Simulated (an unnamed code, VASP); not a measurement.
# MgS5 in VASP and in the unnamed code

File INCAR:

```
  PREC = Accurate
  ENCUT = 520
  EDIFF = 1E-6
  ISMEAR = 0
  SIGMA = 0.1
  LREAL = F
  LASPH = T
  NELM = 100
  ALGO = Normal
  ISIF = 2
  LWAVE = F
  LCHARG = F
  GGA = PE
  NBANDS = 25
```

The input KPOINTS:

```
Automatic mesh
0
Gamma
  6 6 4
```

The input POSCAR:

```
MgS5
1.0
    4.9190305300      0.0000000000      0.0000000000
   -2.4595152600      4.2600054000      0.0000000000
    0.0000000000      0.0000000000      6.6773417900
Mg S
1 5
Direct
    0.0000000000      0.0000000000      0.5000000000
    0.6666666700      0.3333333300      0.7959949400
    0.0000000000      0.0000000000      0.0000000000
    0.6666666700      0.3333333300      0.2040050600
    0.3333333300      0.6666666700      0.2040050600
    0.3333333300      0.6666666700      0.7959949400
```

Input for the unnamed code:

```yaml
crystal:
  lattice:
    - [4.91903053, 0.0, 0.0]
    - [-2.45951526, 4.2600054, 0.0]
    - [0.0, 0.0, 6.67734179]
  atoms:
    - { symbol: Mg, position: [0.0, 0.0, 0.5] }
    - { symbol: S, position: [0.66666667, 0.33333333, 0.79599494] }
    - { symbol: S, position: [0.0, 0.0, 0.0] }
    - { symbol: S, position: [0.66666667, 0.33333333, 0.20400506] }
    - { symbol: S, position: [0.33333333, 0.66666667, 0.20400506] }
    - { symbol: S, position: [0.33333333, 0.66666667, 0.79599494] }
basis:
  ecutwfc: 420
kpoints:
  mp_grid: { grid: [6, 6, 4] }
hamiltonian:
  xc: pbe
scf:
  occupations: { method: gaussian, width: 0.1 }
  lower_state_search: "off"
output:
  forces: true
  stress: true
  eigenvalues: true
```

Change from the starting cell: species swapped into the BaSn5 type (P6/mmm, No. 191).

Alike in both runs: task single point; functional PBE; k mesh 6 × 6 × 4; occupations gaussian, width 0.1 eV; no spin polarisation.

|  | VASP | unnamed code |
| --- | --- | --- |
| version | VASP 6.6.1 | unnamed code |
| potentials or method | VASP PAW PBE potentials, release 64 (Mg, S) | scalar-relativistic, plane waves, PAW |
| plane-wave cutoff (eV) | 520 | 420 |
| valence electrons in the cell | 32 | 40 |

VASP gave:

- gap on the k mesh at the Fermi level (eV): none
- pressure (GPa): -9.3
- traceless stress, the component that is largest in VASP (GPa): 2.68
- rms of the force components (eV/Å): 0.206

Which values does the unnamed code return?

gap on the k mesh at the Fermi level (eV): none; pressure (GPa): -9.2; traceless stress, the component that is largest in VASP (GPa): 2.66; rms of the force components (eV/Å): 0.207.

Atom by atom the forces differ by 0.001 eV/Å (rms over components). A gap of «none» marks a metal or a gap that the smearing closes. The functional is the same, so the differences come from potentials, cutoffs and numerics. VASP's potentials hold 32 valence electrons a cell and the unnamed code's 40, so a difference there can come from the potentials and not from the codes.

Cost of the runs:

|  | VASP | unnamed code |
| --- | --- | --- |
| wall time | not given | 4.3 s |
| run on | 1 core | 1 thread |
| processor | Intel Xeon 8259CL | Arm Neoverse V1 |
| launch command | `mpirun -np 1 vasp_std > vasp.out` | `dft run input.yaml --threads 1 --pin off --max-ram 2560MiB --backend cpu --events-out ev --progress --plain --runs-dir out` |

Each time is that of a single run on a host shared with other jobs, which can slow it. A run may also have computed things that aren't shown. The unnamed code was a development build. These times show the scale of the cost.
